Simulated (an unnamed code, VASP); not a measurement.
Ca2I: VASP beside the unnamed code

```xyz
6
Lattice="0.0000 4.6384 4.6384 4.6384 0.0000 4.6384 4.6384 4.6384 0.0000" Properties=species:S:1:pos:R:3 pbc="T T T"
Ca    5.7980    5.7980    5.7980
Ca    5.7980    3.4788    3.4788
Ca    3.4788    3.4788    5.7980
Ca    3.4788    5.7980    3.4788
I     0.0000    0.0000    0.0000
I     2.3192    2.3192    2.3192
```

Alike in both runs: task single point; functional PBE; k mesh 4 × 4 × 4; occupations gaussian, width 0.1 eV; no spin polarisation.

|  | VASP | unnamed code |
| --- | --- | --- |
| version | VASP 6.6.1 | unnamed code |
| potentials or method | VASP PAW PBE potentials, release 64 (Ca_sv, I) | scalar-relativistic, plane waves, PAW |
| plane-wave cutoff (eV) | 520 | 420 |
| valence electrons in the cell | 54 | 74 |

```csv
,VASP,unnamed code,unnamed code less VASP
gap on the k mesh at the Fermi level (eV),none,none,-
pressure (GPa),4.9,4.9,-0.02
```

A gap of «none» marks a metal or a gap that the smearing closes. VASP's potentials hold 54 valence electrons a cell and the unnamed code's 74, so a difference there can come from the potentials and not from the codes.

Neither program's run includes spin-orbit coupling.

How long it took:

- unnamed code: 5 s of wall time on 1 thread of an Intel Xeon Platinum 8259CL (Skylake/Cascade Lake), started by `dft run input.yaml --threads 1 --pin off --max-ram 2560MiB --backend cpu --events-out ev --progress --plain --runs-dir out`.

Each run was timed once on a host shared with other jobs, which can slow it. A run may also have computed things that aren't shown. The unnamed code was a development build.
